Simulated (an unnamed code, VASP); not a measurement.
## TiC in VASP and in the unnamed code

The input POSCAR:

```
TiC
1.0
    0.0000000000      2.1315400000      2.1640000000
    2.1315400000      0.0000000000      2.1640000000
    2.1315400000      2.1315400000      0.0000000000
Ti C
1 1
Direct
    0.0000000000      0.0000000000      0.0000000000
    0.5000000000      0.5000000000      0.5000000000
```

File INCAR.step1:

```
SYSTEM = TiC
PREC     = Accurate       ! precision mode
ENCUT    = 520            ! plane-wave cutoff, eV
ISMEAR   = 0              ! smearing method
SIGMA    = 0.15           ! smearing width, eV
LREAL    = .FALSE.        ! projectors in reciprocal space
LASPH    = .TRUE.         ! aspherical terms in the spheres
NELM     = 80             ! most SCF steps
NBANDS   = 15             ! bands
GGA      = PE             ! functional
ALGO     = Normal         ! electronic algorithm
EDIFF    = 1E-4           ! SCF threshold, eV
LWAVE    = .TRUE.         ! write WAVECAR
LCHARG   = .FALSE.        ! write CHGCAR
```

The input INCAR.step2:

```
SYSTEM = TiC
PREC     = Accurate       ! precision mode
ENCUT    = 520            ! plane-wave cutoff, eV
EDIFF    = 1E-6           ! SCF threshold, eV
ISMEAR   = 0              ! smearing method
SIGMA    = 0.15           ! smearing width, eV
LREAL    = .FALSE.        ! projectors in reciprocal space
LASPH    = .TRUE.         ! aspherical terms in the spheres
NELM     = 80             ! most SCF steps
ALGO     = Normal         ! electronic algorithm
ISIF     = 2              ! what is computed and relaxed
LWAVE    = .FALSE.        ! write WAVECAR
LCHARG   = .FALSE.        ! write CHGCAR
METAGGA  = R2SCAN         ! meta-GGA
LMIXTAU  = .TRUE.       
NBANDS   = 15             ! bands
ISTART   = 1
```

KPOINTS

```
Automatic mesh
0
G
  18 18 18
  0 0 0
```

Input for the unnamed code:

```yaml
crystal:
  lattice:
    - [0.0, 2.13154, 2.164]
    - [2.13154, 0.0, 2.164]
    - [2.13154, 2.13154, 0.0]
  atoms:
    - { symbol: Ti, position: [0.0, 0.0, 0.0] }
    - { symbol: C, position: [0.5, 0.5, 0.5] }
basis:
  ecutwfc: 500
kpoints:
  mp_grid: { grid: [18, 18, 18] }
hamiltonian:
  xc: r2scan
scf:
  occupations: { method: gaussian, width: 0.15 }
output:
  forces: true
  stress: true
  eigenvalues: true
```

Change from the starting cell: strain -0.015 along x and y, +0.000 along z, atoms carried along.

Alike in both runs: task single point; functional r2SCAN; k mesh 18 × 18 × 18; occupations gaussian, width 0.15 eV; no spin polarisation.

|  | VASP | unnamed code |
| --- | --- | --- |
| version | VASP 6.6.1 | unnamed code |
| potentials or method | VASP PAW PBE potentials, release 64 (Ti_sv, C) | scalar-relativistic, plane waves, PAW |
| plane-wave cutoff (eV) | 520 | 500 |
| valence electrons in the cell | 16 | 16 |

The unnamed code gave:

| Quantity | Value |
| --- | --- |
| gap on the k mesh at the Fermi level (eV) | none |
| pressure (GPa) | 8.5 |
| traceless stress, the component that is largest in VASP (GPa) | -4.52 |

**Question.** Estimate VASP's values.

**Answer.** gap on the k mesh at the Fermi level (eV): none; pressure (GPa): 9.5; traceless stress, the component that is largest in VASP (GPa): -4.57.

VASP's potentials were made for PBE, not for r2SCAN. A gap of «none» marks a metal or a gap that the smearing closes. With one functional, cell and mesh, what is left measures potentials, basis and numerics.

Run times:

|  | VASP | unnamed code |
| --- | --- | --- |
| wall time | not given | 11 s |
| run on | 1 core | 1 thread |
| processor | Intel Xeon 6975P-C (Granite Rapids) | Intel Xeon at 2.7 GHz |
| launch command | `mpirun -np 1 vasp_std > vasp.out` | `dft run input.yaml --threads 1 --pin off --max-ram 2560MiB --backend cpu --events-out ev --progress --plain --runs-dir out` |

Each run was timed once on a shared host, so it is rough. A run may also have computed things that aren't shown. The unnamed code was a development build.
